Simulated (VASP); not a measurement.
Write the native input for VASP 6.6.1 that does the following.

* Task: single point
* Functional: PBE
* Dispersion: D3(BJ)
* Potentials or basis: VASP PAW PBE potentials, release 64 (Te, Mo_sv)
* Cutoff: 400 eV
* k mesh: 12 × 12 × 1
* Occupations: gaussian, width 0.05 eV
* Spin: no spin polarisation
* Dipole correction: yes
* Further INCAR settings: ALGO = Normal; EDIFF = 1e-06; NBANDS = 20; NELMDL = -8

The structure of Te2Mo lies in POSCAR:

```
Te2Mo
1.0
    3.5181997500      0.0000000000      0.0000000000
   -1.7590998800      3.0468503600      0.0000000000
    0.0000000000      0.0000000000     20.6051887185
Te Mo
2 1
Direct
    0.3333333300      0.6666666700      0.4125174545
    0.3333333300      0.6666666700      0.5874825455
    0.6666666700      0.3333333300      0.5000000000
```

The input as run:

INCAR

```
ALGO = Normal
DIPOL = 0.5 0.5 0.500
EDIFF = 1E-6
ENCUT = 400
GGA = PE
GGA_COMPAT = False
IDIPOL = 3
ISIF = 2
ISMEAR = 0
IVDW = 12
LASPH = True
LCHARG = False
LDIPOL = True
LREAL = False
LWAVE = False
NBANDS = 20
NELM = 120
NELMDL = -8
PREC = Accurate
SIGMA = 0.05
```

KPOINTS

```
k-points
0
Gamma
  12 12 1
```

Potentials or basis: VASP PAW PBE potentials, release 64 (Te, Mo_sv).

Run with:

```console
$ cat potpaw_PBE.64/Te/POTCAR potpaw_PBE.64/Mo_sv/POTCAR > POTCAR
$ mpirun -np 1 vasp_std > vasp.out
```

Results of the run:

```yaml
Largest_force: 0.139 eV/Å
Band_gap_on_the_k_mesh: 1.14 eV
Dispersion_energy_per_atom: -0.399 eV
```

Caveat: spin-orbit coupling is left out, which moves the levels of the heavy elements.

Wall time 74 s on 1 thread of Intel(R) Xeon(R) Processor (Emerald Rapids), on a shared host, peak memory 0.29 GiB.
